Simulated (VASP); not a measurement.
# CoO (R3m) in VASP: single point with PBE+U

Aim: the single point of CoO with PBE+U.

Everything below comes from runs of VASP 6.6.1. Logs are shortened: lines on timing, memory, paths and dates and some standing lists are left out, and cuts for length are marked.

## Step 1: The cell of the first run

Symmetry: R3m, No. 160, trigonal system. The conventional cell has a = 3.271 Å, b = 3.271 Å, c = 6.659 Å, α = 90.00°, β = 90.00°, γ = 120.00°. Co (site symmetry 3m) has 4 O at 1.86 to 1.92 Å within 2.5 Å. O (site symmetry 3m) has 4 Co at 1.86 to 1.92 Å within 2.5 Å.

## Step 2: Single point, PBE+U

Contents of INCAR:

```
SYSTEM = CoO
PREC = Accurate
ENCUT = 700
EDIFF = 1E-6
ISMEAR = 0
SIGMA = 0.02
LREAL = .FALSE.
LASPH = .TRUE.
NELM = 200
ALGO = Normal
ISIF = 2
LWAVE = .FALSE.
LCHARG = .TRUE.
LMAXMIX = 4
LDAU = .TRUE.
LDAUTYPE = 2
LDAUL = 2 -1
LDAUU = 3.32 0
LDAUJ = 0 0
LDAUPRINT = 1
GGA = PE
LELF = .TRUE.
LVHAR = .TRUE.
NBANDS = 31
GGA_COMPAT = .FALSE.
```

Contents of KPOINTS:

```
Automatic mesh
0
G
  12 12 12
  0 0 0
```

Contents of POSCAR:

```
CoO
1.0
    1.6352614980      0.9441186661      4.4392916864
   -1.6352614980      0.9441186661      4.4392916864
    0.0000000000     -1.8882373321      4.4392916864
Co O
2 2
Direct
    1.0071549438      1.0071549438      1.0071549438
    0.5071606367      0.5071606367      0.5071606367
    0.3678421055      0.3678421055      0.3678421055
    0.8678416641      0.8678416641      0.8678416641
```

Potentials or basis: VASP PAW PBE potentials, release 64 (Co_sv, O).

Launch:

```sh
cat potpaw_PBE.64/Co_sv/POTCAR potpaw_PBE.64/O/POTCAR > POTCAR
mpirun -np 1 vasp_std > vasp.out
```

OUTCAR:

```text
SYSTEM = CoO
   PREC = Accurate
   ENCUT = 700
   EDIFF = 1E-6
   ISMEAR = 0
   LREAL = .FALSE.
   LASPH = .TRUE.
   NELM = 200
   ISIF = 2
   GGA = PE

 ion  position               nearest neighbor table
   1  0.007  0.007  0.007-   4 1.86   3 1.92   3 1.92   3 1.92
   2  0.507  0.507  0.507-   3 1.86   4 1.92   4 1.92   4 1.92
   3  0.368  0.368  0.368-   2 1.86   1 1.92   1 1.92   1 1.92
   4  0.868  0.868  0.868-   1 1.86   2 1.92   2 1.92   2 1.92

  LATTYP: Found a trigonal (rhomboedric) cell.
 ALAT       =     4.8241839620
 COS(alpha) =     0.7701964690

  Lattice vectors:

 A1 = (   1.6352614980,   0.9441186661,   4.4392916864)
 A2 = (  -1.6352614980,   0.9441186661,   4.4392916864)
 A3 = (   0.0000000000,  -1.8882373321,   4.4392916864)

Analysis of symmetry for initial positions (statically):
=====================================================================
 Subroutine PRICEL returns:
 Original cell was already a primitive cell.

 Routine SETGRP: Setting up the symmetry group for a
 trigonal (rhombohedral) supercell.

 Subroutine GETGRP returns: Found  6 space group operations
 (whereof  6 operations were pure point group operations)
 out of a pool of 12 trial point group operations.

The static configuration has the point symmetry C_3v.

Analysis of symmetry for dynamics (positions and initial velocities):
=====================================================================
 Subroutine PRICEL returns:
 Original cell was already a primitive cell.

 Routine SETGRP: Setting up the symmetry group for a
 trigonal (rhombohedral) supercell.

 Subroutine GETGRP returns: Found  6 space group operations
 (whereof  6 operations were pure point group operations)
 out of a pool of 12 trial point group operations.

The dynamic configuration has the point symmetry C_3v.

 Subroutine INISYM returns: Found  6 space group operations
 (whereof  6 operations are pure point group operations),
 and found     1 'primitive' translations

----------------------------------------------------------------------------------------

[... 185 lines left out ...]

  0.6901  0.0000  0.0000  0.0752 -0.0000
  0.0000  0.8425 -0.0000  0.0000  0.0752
  0.0000 -0.0000  0.3689 -0.0000  0.0000
  0.0752  0.0000 -0.0000  0.8425 -0.0000
 -0.0000  0.0752  0.0000 -0.0000  0.6901

 occupancies and eigenvectors

  o =  0.3689  v =  0.0000  0.0000  1.0000 -0.0000 -0.0000  0.0000  0.0000  0.0000  0.0000  0.0000      0.0000  0.0000  0.0000  0.0000  0.0000  0.0000  0.0000  0.0000  0.0000  0.0000
  o =  0.3689  v =  0.0000  0.0000  0.0000  0.0000  0.0000  0.0000  0.0000  1.0000 -0.0000 -0.0000      0.0000  0.0000  0.0000  0.0000  0.0000  0.0000  0.0000  0.0000  0.0000  0.0000
  o =  0.6592  v =  0.0000  0.0000  0.0000  0.0000  0.0000 -0.9251  0.0000  0.0000  0.3797 -0.0000      0.0000  0.0000  0.0000  0.0000  0.0000  0.0000  0.0000  0.0000  0.0000  0.0000
  o =  0.6592  v = -0.9251  0.0000  0.0000  0.3797 -0.0000  0.0000  0.0000  0.0000  0.0000  0.0000      0.0000  0.0000  0.0000  0.0000  0.0000  0.0000  0.0000  0.0000  0.0000  0.0000
  o =  0.6592  v =  0.0000 -0.3797  0.0000 -0.0000  0.9251  0.0000  0.0000  0.0000  0.0000  0.0000      0.0000  0.0000  0.0000  0.0000  0.0000  0.0000  0.0000  0.0000  0.0000  0.0000
  o =  0.6592  v =  0.0000  0.0000  0.0000  0.0000  0.0000  0.0000 -0.3797  0.0000 -0.0000  0.9251      0.0000  0.0000  0.0000  0.0000  0.0000  0.0000  0.0000  0.0000  0.0000  0.0000
  o =  0.8734  v =  0.0000  0.9251 -0.0000  0.0000  0.3797  0.0000  0.0000  0.0000  0.0000  0.0000      0.0000  0.0000  0.0000  0.0000  0.0000  0.0000  0.0000  0.0000  0.0000  0.0000
  o =  0.8734  v =  0.0000  0.0000  0.0000  0.0000  0.0000  0.0000  0.9251 -0.0000  0.0000  0.3797      0.0000  0.0000  0.0000  0.0000  0.0000  0.0000  0.0000  0.0000  0.0000  0.0000
  o =  0.8734  v = -0.3797  0.0000 -0.0000 -0.9251  0.0000  0.0000  0.0000  0.0000  0.0000  0.0000      0.0000  0.0000  0.0000  0.0000  0.0000  0.0000  0.0000  0.0000  0.0000  0.0000
  o =  0.8734  v =  0.0000  0.0000  0.0000  0.0000  0.0000 -0.3797  0.0000 -0.0000 -0.9251  0.0000      0.0000  0.0000  0.0000  0.0000  0.0000  0.0000  0.0000  0.0000  0.0000  0.0000

 number of electron      46.0000006 magnetization

 Free energy of the ion-electron system (eV)
  ---------------------------------------------------
  ext. energy  EPLUGINS =         0.00000000
  ---------------------------------------------------
  free energy    TOTEN  =       -19.70766513 eV

  energy without entropy =      -19.70669333  energy(sigma->0) =      -19.70717923

 E-fermi :   8.2022     XC(G=0): -12.0946

 val. band max:        8.1996713933   @ k =   0.2500   0.2500  -0.0000
 cond. band min:       8.2038944432   @ k =  -0.4167   0.5000   0.2500
 fundamental gap:      0.0042230499
 Fermi energy:         8.2021984765

 k-point     1 :       0.0000    0.0000    0.0000
  band No.  band energies     occupation
      1     -86.6399      2.00000
      2     -86.6331      2.00000
      3     -50.3665      2.00000
      4     -50.3102      2.00000
      5     -49.7744      2.00000
      6     -49.7744      2.00000
[... 805 lines left out ...]
     30      18.8565      0.00000
     31      19.8230      0.00000

 [... further k-points ...]

------------------------ aborting loop because EDIFF is reached ----------------------------------------

  FORCE on cell =-STRESS in cart. coord.  units (eV):
  Direction    XX          YY          ZZ          XY          YZ          ZX
  --------------------------------------------------------------------------------------
  -------------------------------------------------------------------------------------
  Total       -0.7279960     -0.7279960     -0.1007289      0.0000000     -0.0000000      0.0000000
  in kB      -28.3635659    -28.3635659     -3.9245145      0.0000000     -0.0000000      0.0000000
  external PRESSURE =     -20.2172154 kB  Pullay stress =       0.0000000 kB

 VOLUME and BASIS-vectors are now :
 -----------------------------------------------------------------------------
  energy-cutoff  :      700.00
  volume of cell :       41.12
      direct lattice vectors                 reciprocal lattice vectors
     1.635261498  0.944118666  4.439291686     0.305761495  0.176531481  0.075087054
    -1.635261498  0.944118666  4.439291686    -0.305761495  0.176531481  0.075087054
     0.000000000 -1.888237332  4.439291686     0.000000000 -0.353062963  0.075087054

 POSITION                                       TOTAL-FORCE (eV/Angst)
 -----------------------------------------------------------------------------------
      0.00000      0.00000      0.09529         0.000000     -0.000000     -0.031157
      0.00000      0.00000      6.75430         0.000000     -0.000000     -0.031511
      0.00000      0.00000      4.89888         0.000000      0.000000      0.031614
      0.00000      0.00000     11.55781         0.000000      0.000000      0.031054
 -----------------------------------------------------------------------------------
    total drift:                               -0.000000     -0.000000      0.009269

  FREE ENERGIE OF THE ION-ELECTRON SYSTEM (eV)
  ---------------------------------------------------
  free  energy   TOTEN  =       -19.7076651308 eV

  energy  without entropy=      -19.7066933257  energy(sigma->0) =      -19.70717923
```

Wall time 16 min (1 thread of Intel Xeon Platinum 8559C (Emerald Rapids), shared host); peak memory 0.46 GiB.

What came out:

* Free energy: -19.7077 eV
* Pressure: -2.0 GPa
* Largest force: 0.032 eV/Å
* Band gap on the k mesh: zero (bands 23 and 24 overlap by 1.77 eV)

Forces in eV/Å, atoms in the order of the input:
```
Co   0.000  0.000 -0.031
Co   0.000  0.000 -0.032
O    0.000  0.000  0.032
O    0.000  0.000  0.031
```

Eigenvalues of the final occupation matrices:
| site | spin | trace | eigenvalues |
| --- | --- | --- | --- |
| site 1 d | 1 | 3.43 | 0.37 0.66 0.66 0.87 0.87 |
| site 1 d | 2 | 3.43 | 0.37 0.66 0.66 0.87 0.87 |
| site 2 d | 1 | 3.43 | 0.37 0.66 0.66 0.87 0.87 |
| site 2 d | 2 | 3.43 | 0.37 0.66 0.66 0.87 0.87 |

Caveat: the run has no spin polarisation; U without spin polarisation on a metal has little footing. Spin polarisation is off, so any magnetic state and its effect on volume and gap are missing.
